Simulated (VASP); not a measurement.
Write the native input for VASP 6.6.1 that does the following.

| Property | Result |
| --- | --- |
| Task | single point |
| Functional | r2SCAN |
| Potentials or basis | VASP PAW PBE potentials, release 64 (P) |
| Cutoff | 520 eV |
| k mesh | 8 × 1 × 6 |
| Occupations | gaussian, width 0.02 eV |
| Spin | no spin polarisation |
| Dipole correction | no |
| Further INCAR settings | ALGO = Normal; EDIFF = 1e-07; NBANDS = 18 |

P, a slab with vacuum:

```xyz
4
Lattice="3.3398 0.0000 0.0000 0.0000 35.3815 0.0000 0.0000 0.0000 4.5946" Properties=species:S:1:pos:R:3 pbc="T T T"
P     0.0000   34.3392    2.7149
P     0.0000    1.0423    1.8797
P     1.6699    1.0423    0.4176
P     1.6699   34.3392    4.1771
```

This cell differs from its parent crystal: biaxial strain in the a-b plane: +1.5 %, then relaxed in part.

The input as run:

POSCAR

```
P
1.0
    3.3398423145      0.0000000000      0.0000000000
    0.0000000000     35.3814795550      0.0000000000
    0.0000000000      0.0000000000      4.5946092061
P
4
Direct
    0.0000000000      0.9705424851      0.5908796571
    0.0000000000      0.0294575149      0.4091203429
    0.5000000000      0.0294575149      0.0908796571
    0.5000000000      0.9705424851      0.9091203429
```

INCAR.step1

```
SYSTEM = P
PREC = Accurate ; ENCUT = 520
ISMEAR = 0 ; SIGMA = 0.02
LREAL = .False. ; LASPH = .True.
NELM = 100 ; NBANDS = 18
GGA = PE ; ALGO = Normal
EDIFF = 1E-4 ; LWAVE = .True.
LCHARG = .False.
```

INCAR.step2

```
SYSTEM = P
PREC = Accurate ; ENCUT = 520
EDIFF = 1E-7 ; ISMEAR = 0
SIGMA = 0.02 ; LREAL = .False.
LASPH = .True. ; NELM = 100
ALGO = Normal ; ISIF = 2
LWAVE = .False. ; LCHARG = .True.
METAGGA = R2SCAN ; LMIXTAU = .True.
LELF = .True. ; LVHAR = .True.
NBANDS = 18 ; ISTART = 1
```

KPOINTS

```
Automatic mesh
0
Gamma
  8 1 6
  0 0 0
```

Potentials or basis: VASP PAW PBE potentials, release 64 (P).

Run with:

```bash
$ cat potpaw_PBE.64/P/POTCAR > POTCAR
$ cp INCAR.step1 INCAR
$ mpirun -np 1 vasp_std > vasp.out
$ cp INCAR.step2 INCAR
$ mpirun -np 1 vasp_std > vasp.out
```

It gave:

| Quantity | Value |
| --- | --- |
| Largest force | 0.093 eV/Å |
| Band gap on the k mesh | 1.17 eV |

Caveat: the cell differs from its parent crystal (biaxial strain in the a-b plane: +1.5 %, then relaxed in part); there is no dipole correction, which matters where the two faces differ; the PAW data sets were made with another functional, which shifts forces and pressure a little.

Wall time 14 min on 1 thread of Intel(R) Xeon(R) 6975P-C (Granite Rapids), with other jobs on the host, peak memory 0.74 GiB.
